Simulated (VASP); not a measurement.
# Li2SbMo3 (P4/mmm) in VASP: notebook, part 3 of 3

VASP 6.6.1.

**5. Single point, PBE, collinear spin**

INCAR reads:

```
SYSTEM = Li2SbMo3
PREC = Accurate
ENCUT = 520
EDIFF = 1E-6
ISMEAR = 0
SIGMA = 0.1
LREAL = .False.
LASPH = .True.
NELM = 150
ALGO = Fast
ISIF = 2
LWAVE = .False.
LCHARG = .False.
ISPIN = 2
MAGMOM = 0 0 0 1 1 1
LORBIT = 11
LMAXMIX = 4
GGA = PE
NBANDS = 40
```

KPOINTS reads:

```
Automatic mesh
0
Gamma
  6 6 2
  0 0 0
```

POSCAR reads:

```
Li2SbMo3
1.0
    3.6212991502      0.0000000000      0.0000000000
    0.0000000000      3.6212991502      0.0000000000
    0.0000000000      0.0000000000     10.6638847313
Li Sb Mo
2 1 3
Direct
    0.5000000000      0.5000000000      0.2687352966
    0.5000000000      0.5000000000      0.7312647034
    0.5000000000      0.5000000000      0.0000000000
    0.0000000000      0.5000000000      0.5000000000
    0.5000000000      0.0000000000      0.5000000000
    0.0000000000      0.0000000000      0.0000000000
```

Potentials or basis: VASP PAW PBE potentials, release 64 (Li_sv, Sb, Mo_sv).

Command:

```sh
cat potpaw_PBE.64/Li_sv/POTCAR potpaw_PBE.64/Sb/POTCAR potpaw_PBE.64/Mo_sv/POTCAR > POTCAR
mpirun -np 1 vasp_std > vasp.out
```

OUTCAR:

```text
SYSTEM = Li2SbMo3
   PREC = Accurate
   ENCUT = 520
   EDIFF = 1E-6
   ISMEAR = 0
   LREAL = .False.
   LASPH = .True.
   NELM = 150
   ISIF = 2
   ISPIN = 2
   LORBIT = 11
   GGA = PE

 ion  position               nearest neighbor table
   1  0.500  0.500  0.269-   3 2.87
   2  0.500  0.500  0.731-   3 2.87
   3  0.500  0.500  0.000-   6 2.56   6 2.56   6 2.56   6 2.56   1 2.87   2 2.87
   4  0.000  0.500  0.500-   5 2.56   5 2.56   5 2.56   5 2.56
   5  0.500  0.000  0.500-   4 2.56   4 2.56   4 2.56   4 2.56
   6  0.000  0.000  0.000-   3 2.56   3 2.56   3 2.56   3 2.56

  LATTYP: Found a simple tetragonal cell.
 ALAT       =     3.6212991502
 C/A-ratio  =     2.9447676894

  Lattice vectors:

 A1 = (   3.6212991502,   0.0000000000,   0.0000000000)
 A2 = (   0.0000000000,   3.6212991502,   0.0000000000)
 A3 = (   0.0000000000,   0.0000000000,  10.6638847313)

[... 1851 lines left out ...]
  -------------------------------------------------------------------------------------
  Total        0.7199850      0.7199850     -0.2291211      0.0000000      0.0000000     -0.0000000
  in kB        8.2487817      8.2487817     -2.6250126      0.0000000      0.0000000     -0.0000000
  external PRESSURE =       4.6241836 kB  Pullay stress =       0.0000000 kB

 VOLUME and BASIS-vectors are now :
 -----------------------------------------------------------------------------
  energy-cutoff  :      520.00
  volume of cell :      139.84
      direct lattice vectors                 reciprocal lattice vectors
     3.621299150  0.000000000  0.000000000     0.276143991  0.000000000  0.000000000
     0.000000000  3.621299150  0.000000000     0.000000000  0.276143991  0.000000000
     0.000000000  0.000000000 10.663884731     0.000000000  0.000000000  0.093774457

 POSITION                                       TOTAL-FORCE (eV/Angst)
 -----------------------------------------------------------------------------------
      1.81065      1.81065      2.86576        -0.000000     -0.000000      0.065283
      1.81065      1.81065      7.79812        -0.000000      0.000000     -0.065283
      1.81065      1.81065      0.00000         0.000000      0.000000      0.000000
      0.00000      1.81065      5.33194         0.000000      0.000000      0.000000
      1.81065      0.00000      5.33194         0.000000      0.000000      0.000000
      0.00000      0.00000      0.00000         0.000000      0.000000      0.000000
 -----------------------------------------------------------------------------------
    total drift:                                0.000000      0.000000      0.000000

  FREE ENERGIE OF THE ION-ELECTRON SYSTEM (eV)
  ---------------------------------------------------
  free  energy   TOTEN  =       -34.9750654618 eV

  energy  without entropy=      -34.9516330702  energy(sigma->0) =      -34.96334927

 total charge

# of ion       s       p       d       tot
------------------------------------------
    1        2.019   0.039   0.000   2.058
    2        2.019   0.039   0.000   2.058
    3        1.135   1.435   0.085   2.655
    4        2.365   6.095   4.013  12.473
    5        2.365   6.095   4.013  12.473
    6        2.249   6.102   4.204  12.554
--------------------------------------------------
tot         12.152  19.805  12.315  44.272

 magnetization (x)

# of ion       s       p       d       tot
------------------------------------------
    1       -0.001  -0.001   0.000  -0.002
    2       -0.001  -0.001   0.000  -0.002
    3       -0.001  -0.034   0.004  -0.031
    4        0.002   0.002   0.022   0.026
    5        0.002   0.002   0.022   0.026
    6        0.036   0.007   1.048   1.090
--------------------------------------------------
tot          0.037  -0.025   1.095   1.107
```

stdout:

```text
POSCAR found type information on POSCAR LiSbMo
 POSCAR found :  3 types and       6 ions
 scaLAPACK will be used
 LDA part: xc-table for (Slater+PW92), standard interpolation
 POSCAR, INCAR and KPOINTS ok, starting setup
 FFT: planning ... GRIDC
 FFT: planning ... GRID_SOFT
 FFT: planning ... GRID
 WAVECAR not read
 entering main loop
WARNING in EDDRMM: call to ZHEGV failed, returncode =   8  4     38
WARNING in EDDRMM: call to ZHEGV failed, returncode =   8  4     13
WARNING in EDDRMM: call to ZHEGV failed, returncode =   6  3     33
WARNING in EDDRMM: call to ZHEGV failed, returncode =   8  4     32
WARNING in EDDRMM: call to ZHEGV failed, returncode =   6  3     36
WARNING in EDDRMM: call to ZHEGV failed, returncode =   8  4     32
```

Run time: 9.5 min. Hardware: 1 thread of AMD EPYC 9755, shared host; peak memory 0.35 GiB.

Results:

```yaml
Free_energy: -34.9751 eV
Largest_force: 0.065 eV/Å
Net_moment: 1.32 μB per cell
Site_moments: Li -0.00; Sb -0.03; Mo +0.03, +1.09 (each value once) μB
Valence_electrons_inside_the_program's_atomic_spheres: Li 2.06; Sb 2.65; Mo 12.47, 12.55 (each value once)
```

Forces on the atoms (eV/Å):
```
Li   0.000  0.000  0.065
Li   0.000  0.000 -0.065
Sb   0.000  0.000  0.000
Mo   0.000  0.000  0.000
Mo   0.000  0.000  0.000
Mo   0.000  0.000  0.000
```

Caveat: the cutoff is under 1.25 times the usual one of these potentials, so pressure, stress and relaxed cells hold a basis-set (Pulay) error; spin-orbit coupling is left out, which moves the levels of the heavy elements.

**6. Summary**

```tsv
task	spin	cell	k mesh	cutoff (eV)	gap on the mesh (eV)	pressure (GPa)	relaxed volume (Å³/atom)	largest force (eV/Å)
single point	off	a = 3.621, b = 3.621, c = 10.664 Å, 6 atoms, atomic positions A	6 × 6 × 2	520	none	-	-	-
relaxation of cell and atoms	off	relaxed from a = 3.631, b = 3.631, c = 10.737 Å, 6 atoms, atomic positions B	6 × 6 × 2	600	none	0.1	23.19	0.03
relaxation of cell and atoms	off	relaxed from a = 4.278, b = 4.278, c = 5.708 Å, 6 atoms, atomic positions C	4 × 4 × 4	600	none	0.1	21.06	0.01
single point	collinear	a = 3.621, b = 3.621, c = 10.664 Å, 6 atoms, atomic positions A	6 × 6 × 2	520	none	-	-	0.07
```

Alike in all rows: level PBE; potentials or basis VASP PAW PBE potentials, release 64 (Li_sv, Sb, Mo_sv); smearing gaussian 0.1 eV.

Caveats: some runs use coarse meshes; the cutoff is under 1.25 times the usual one of these potentials, so pressure, stress and relaxed cells hold a basis-set (Pulay) error; spin-orbit coupling is left out, which moves the levels of the heavy elements; the volume moved by over 15 % at a fixed basis, so the end points are rough (at least some runs).

Absolute energies hang on the potentials; compare differences alone.
